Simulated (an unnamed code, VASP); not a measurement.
# TiAl in VASP and in the unnamed code

Contents of INCAR:

```
PREC = Accurate
ENCUT = 520
EDIFF = 1E-7
ISMEAR = 0
SIGMA = 0.15
LREAL = F
LASPH = T
NELM = 60
ALGO = Fast
ISIF = 2
LWAVE = F
LCHARG = F
GGA = PS
NBANDS = 14
```

Contents of KPOINTS:

```
regular mesh
0
Gamma
  18 18 10
```

POSCAR

```
TiAl
1.0
    2.8672622327      0.0000000000      0.0000000000
   -1.4336311163      2.4831219328      0.0000000000
    0.0000000000      0.0000000000      4.6780830000
Ti Al
1 1
Direct
   -0.1166989603     -0.0854295681     -0.1282576645
    0.3333333333      0.6666666667      0.5000000000
```

Input for the unnamed code:

```yaml
crystal:
  lattice:
    - [2.8672622327, 0.0, 0.0]
    - [-1.4336311163, 2.4831219328, 0.0]
    - [0.0, 0.0, 4.678083]
  atoms:
    - { symbol: Ti, position: [-0.1166989603, -0.0854295681, -0.1282576645] }
    - { symbol: Al, position: [0.3333333333, 0.6666666667, 0.5] }
basis:
  ecutwfc: 420
kpoints:
  mp_grid: { grid: [18, 18, 10] }
hamiltonian:
  xc: pbesol
scf:
  occupations: { method: gaussian, width: 0.15 }
output:
  forces: true
  stress: true
  eigenvalues: true
```

Alike in both runs: task single point; functional PBEsol; k mesh 18 × 18 × 10; occupations gaussian, width 0.15 eV; no spin polarisation.

```csv
,VASP,unnamed code
version,VASP 6.6.1,unnamed code
potentials or method,"VASP PAW PBE potentials, release 64 (Ti_sv, Al)","scalar-relativistic, plane waves, PAW"
plane-wave cutoff (eV),520,420
valence electrons in the cell,15,15
```

```csv
,VASP,unnamed code,unnamed code less VASP
gap on the k mesh at the Fermi level (eV),none,none,-
pressure (GPa),15.9,16.0,+0.06
"traceless stress, the component that is largest in VASP (GPa)",13.65,13.58,-0.069
rms of the force components (eV/Å),3.393,3.390,-0.0030
```

VASP's potentials were made for PBE, not for PBEsol. Atom by atom the forces differ by 0.003 eV/Å (rms over components). A gap of «none» marks a metal or a gap that the smearing closes.

Time and hardware:

- unnamed code: 109 s of wall time on 1 thread of an Intel Xeon at 2.5 GHz (Skylake/Cascade Lake), started by `dft run input.yaml --threads 1 --pin off --max-ram 2560MiB --backend cpu --events-out ev --progress --plain --runs-dir out`.

Each time is that of a single run on a host shared with other jobs, which can slow it. A time includes anything else that the run computed. The unnamed code was a development build. These times show the scale of the cost.
